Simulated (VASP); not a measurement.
Wanted: the native input for a VASP 6.6.1 run.

```
Task                   : single point
Functional             : PBE
Potentials or basis    : VASP PAW PBE potentials, release 64 (Ag)
Cutoff                 : 520 eV
k mesh                 : 1 × 1 × 1
Occupations            : fermi-dirac, width 0.01 eV
Spin                   : collinear spin, ferromagnetic start
Starting moments       : [1.0] μB
Dipole correction      : no
Further INCAR settings : ALGO = Normal; EDIFF = 1e-07; NBANDS = 16; ISYM = 0
```

The structure of Ag lies in POSCAR:

```
Ag
1.0
   14.0000000000      0.0000000000      0.0000000000
    0.0000000000     14.4000000000      0.0000000000
    0.0000000000      0.0000000000     14.8000000000
Ag
1
Direct
    0.5000000000      0.5000000000      0.5000000000
```

The input as run:

INCAR

```
ALGO = Normal
EDIFF = 1E-7
ENCUT = 520
GGA = PE
ISIF = 2
ISMEAR = -1
ISPIN = 2
ISYM = 0
LASPH = True
LCHARG = False
LMAXMIX = 4
LORBIT = 11
LREAL = False
LWAVE = False
MAGMOM = 1
NBANDS = 16
NELM = 150
PREC = Accurate
SIGMA = 0.01
```

KPOINTS

```
k-points
0
Gamma
  1 1 1
```

Potentials or basis: VASP PAW PBE potentials, release 64 (Ag).

The run is started by

```sh
$ cat potpaw_PBE.64/Ag/POTCAR > POTCAR
$ mpirun -np 1 vasp_gam > vasp.out
```

It gave:

```yaml
Pressure: 0.0 GPa
Band_gap_on_the_k_mesh: 0.77 eV
Net_moment: 1.00 μB per cell
Site_moments: Ag +0.34 μB
Valence_electrons_inside_the_program's_atomic_spheres: Ag 9.71
```

Wall time 12 min on 1 thread of Intel(R) Xeon(R) Platinum 8488C (Sapphire Rapids) (shared host), peak memory 2.7 GiB.
